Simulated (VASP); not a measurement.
A run of VASP 6.6.1:

Contents of INCAR:

```
SYSTEM = Se
  ALGO = Normal
  EDIFF = 1E-7
  ENCUT = 520
  GGA = PE
  ISIF = 2
  ISMEAR = -1
  LASPH = .TRUE.
  LCHARG = .TRUE.
  LELF = .TRUE.
  LREAL = .FALSE.
  LVHAR = .TRUE.
  LWAVE = .FALSE.
  NBANDS = 13
  NELM = 100
  PREC = Accurate
  SIGMA = 0.05
```

The input KPOINTS:

```
k-points
0
G
  13 13 13
  0 0 0
```

The input POSCAR:

```
Se
1.0
    0.0000000000      2.6230323185      2.6230323185
    2.6230323185      0.0000000000      2.6230323185
    2.6230323185      2.6230323185      0.0000000000
Se
2
Direct
   -0.1250000000     -0.1250000000     -0.1250000000
    0.1250000000      0.1250000000      0.1250000000
```

Potentials or basis: VASP PAW PBE potentials, release 64 (Se).

Launch:

```sh
$ cat potpaw_PBE.64/Se/POTCAR > POTCAR
$ mpirun -np 1 vasp_std > vasp.out
```

Hardware: 1 thread of Intel Xeon 8481C (shared host).

Task: How long does it take, and how much memory?

Result: Run time: 23 s on 1 thread of Intel Xeon 8481C (shared host), peak memory 0.17 GiB. Counts: scf iterations 12, k points 84.
